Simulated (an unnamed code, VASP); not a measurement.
## AlP: VASP beside the unnamed code

The input INCAR:

```
SYSTEM = AlP
PREC = Accurate
ENCUT = 400
EDIFF = 1E-6
ISMEAR = 0
SIGMA = 0.02
LREAL = .FALSE.
LASPH = .TRUE.
NELM = 120
ALGO = Normal
ISIF = 2
LWAVE = .FALSE.
LCHARG = .TRUE.
LDIPOL = .TRUE.
IDIPOL = 3
DIPOL = 0.5 0.5 0.500
GGA = CA
LELF = .TRUE.
LVHAR = .TRUE.
LVACPOTAV = .TRUE.
NBANDS = 11
GGA_COMPAT = .FALSE.
NELMDL = -8
```

File KPOINTS:

```
Automatic mesh
0
G
  9 9 1
  0 0 0
```

The input POSCAR:

```
AlP
1.0
    3.6510000000      0.0000000000      0.0000000000
   -1.8255000000      3.1618587492      0.0000000000
    0.0000000000      0.0000000000     28.0000000000
Al P
1 1
Direct
    0.3333333333      0.6666666667      0.5000000000
    0.6666666667      0.3333333333      0.5000000000
```

Input for the unnamed code:

```yaml
crystal:
  lattice:
    - [3.651, 0.0, 0.0]
    - [-1.8255, 3.1618587492, 0.0]
    - [0.0, 0.0, 28.0]
  atoms:
    - { symbol: Al, position: [0.3333333333, 0.6666666667, 0.5] }
    - { symbol: P, position: [0.6666666667, 0.3333333333, 0.5] }
  periodic: [true, true, false]
basis:
  ecutwfc: 420
kpoints:
  mp_grid: { grid: [9, 9, 1] }
hamiltonian:
  xc: lda
  pseudopotentials: { kind: paw, paw: { folder: soft_1 } }
scf:
  occupations: { method: gaussian, width: 0.02 }
output:
  forces: true
  stress: true
  eigenvalues: true
```

Alike in both runs: task single point; functional LDA; k mesh 9 × 9 × 1; occupations gaussian, width 0.02 eV; no spin polarisation.

```csv
,VASP,unnamed code
version,VASP 6.6.1,unnamed code
potentials or method,"VASP PAW LDA potentials, release 64 (Al, P)","scalar-relativistic, plane waves, PAW"
plane-wave cutoff (eV),400,420
valence electrons in the cell,8,8
```

VASP gave:

| Quantity | Value |
| --- | --- |
| gap on the k mesh at the Fermi level (eV) | 2.68 |
| least direct gap on the mesh (eV) | 2.82 |

Question: Estimate the unnamed code's values.

Answer: gap on the k mesh at the Fermi level (eV): 2.68; least direct gap on the mesh (eV): 2.83.

The unnamed code warns that its potentials were made for another functional, while VASP's fit it. LDA's correlation is that of Perdew and Zunger in VASP and of Perdew and Wang (1992) in the unnamed code.

Time and hardware:

- unnamed code: 1.6 s of wall time on 1 thread of an AMD EPYC 9R45 (Zen 5), started by `dft run input.yaml --threads 1 --pin off --max-ram 3072MiB --backend cpu --events-out ev --progress --plain --runs-dir out`.

Each time is that of a single run on a host shared with other jobs, which can slow it. A run may also have computed things that aren't shown. The unnamed code was a development build. These times show the scale of the cost.
